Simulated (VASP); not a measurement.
# In3GaAs4: single point with PBE

The system is In3GaAs4.

```xyz
8
Lattice="-3.5337 3.5337 3.5337 3.5337 -3.5337 3.5337 3.5337 3.5337 -3.5337" Properties=species:S:1:pos:R:3 pbc="T T T"
In    3.5337    0.0000    0.0000
In    0.0000    3.5337    0.0000
In    0.0000    0.0000    3.5337
Ga    0.0000    0.0000    0.0000
As    1.7668    1.7668    1.7668
As    1.7668    1.7668   -1.7668
As    1.7668   -1.7668    1.7668
As   -1.7668    1.7668    1.7668
```

The cell was generated, and may not be a known phase.

| Quantity | Value |
| --- | --- |
| Program | VASP 6.6.1 |
| Task | single point |
| Functional | PBE |
| Potentials or basis | VASP PAW PBE potentials, release 64 (In_d, Ga_d, As) |
| Cutoff | 500 eV |
| k mesh | 3 × 3 × 3 |
| Occupations | gaussian, width 0.2 eV |
| Spin | no spin polarisation |

| Quantity | Value |
| --- | --- |
| Pressure | -0.1 GPa |
| Band gap on the k mesh | zero (bands 36 and 37 overlap by 1.30 eV) |

Levels at points of the mesh, in eV from the Fermi level:
```tsv
k point	band 33	band 34	band 35	band 36	band 37	band 38	band 39	band 40	band 41	band 42
(0.00, 0.00, 0.00)	-3.72	-2.28	-0.63	-0.63	-0.63	1.54	1.54	1.74	4.99	4.99
```

Run time: 53 s on 1 thread of Intel(R) Xeon(R) Processor (Emerald Rapids), on a shared host, peak memory 0.32 GiB.

Caveat: the k points lie up to 0.42 Å⁻¹ apart, too coarse for converged energies and pressures of a metal; spin-orbit coupling is left out, which moves the levels of the heavy elements.
